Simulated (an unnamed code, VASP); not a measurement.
# C18Se in VASP and in the unnamed code

```xyz
19
Lattice="7.3980 0.0000 0.0000 -3.6990 6.4069 0.0000 0.0000 0.0000 11.0000" Properties=species:S:1:pos:R:3 pbc="T T T"
C    -0.0052    0.0245    0.9969
C     1.2263    0.7655    1.2304
C    -1.2210    2.1782    0.9355
C     0.0134    2.8961    0.9389
C    -2.4423    4.3126    0.9163
C    -1.2274    5.0009    0.9960
C     2.4985    0.0309    1.2306
C     3.7294    0.7724    0.9954
C     1.2521    2.2023    0.9963
C     2.4670    2.8909    0.9176
C     0.0110    4.3072    0.9393
C     1.2456    5.0253    0.9378
C     4.9493    0.0467    0.9393
C     6.1725    0.7502    0.9392
C     3.7181    2.1687    0.9161
C     4.9529    2.8849    0.8909
C     2.4698    4.3185    0.8937
C     3.7046    5.0349    0.9176
Se    1.8676    0.3958    3.2323
```

Alike in both runs: functional PBE; dispersion D3(BJ); k mesh 2 × 2 × 1; occupations fermi-dirac, width 0.05 eV; no spin polarisation.

The unnamed code relaxed the structure, and its values are those at the end. VASP's run is a single point on that final structure, the one shown.

|  | VASP | unnamed code |
| --- | --- | --- |
| version | VASP 6.6.1 | unnamed code |
| potentials or method | VASP PAW PBE potentials, release 64 (C, Se) | scalar-relativistic, plane waves, PAW |
| plane-wave cutoff (eV) | 520 | 420 |
| valence electrons in the cell | 78 | 88 |

|  | VASP | unnamed code | unnamed code less VASP |
| --- | --- | --- | --- |
| rms of the force components (eV/Å) | 0.009 | 0.008 | -0.0011 |

VASP's potentials hold 78 valence electrons a cell and the unnamed code's 88, so a difference there can come from the potentials and not from the codes.

The k mesh is coarse, so the values compare programs but aren't converged.

How long it took:

- unnamed code: 61 s of wall time on 1 thread of an Arm Neoverse V1, started by `dft run input.yaml --threads 1 --pin off --max-ram 3072MiB --backend cpu --events-out ev --progress --plain --runs-dir out`.

Each time is that of a single run on a shared host, so it is rough. The unnamed code's time covers its whole relaxation, of 10 steps. The unnamed code was a development build. These times show the scale of the cost.
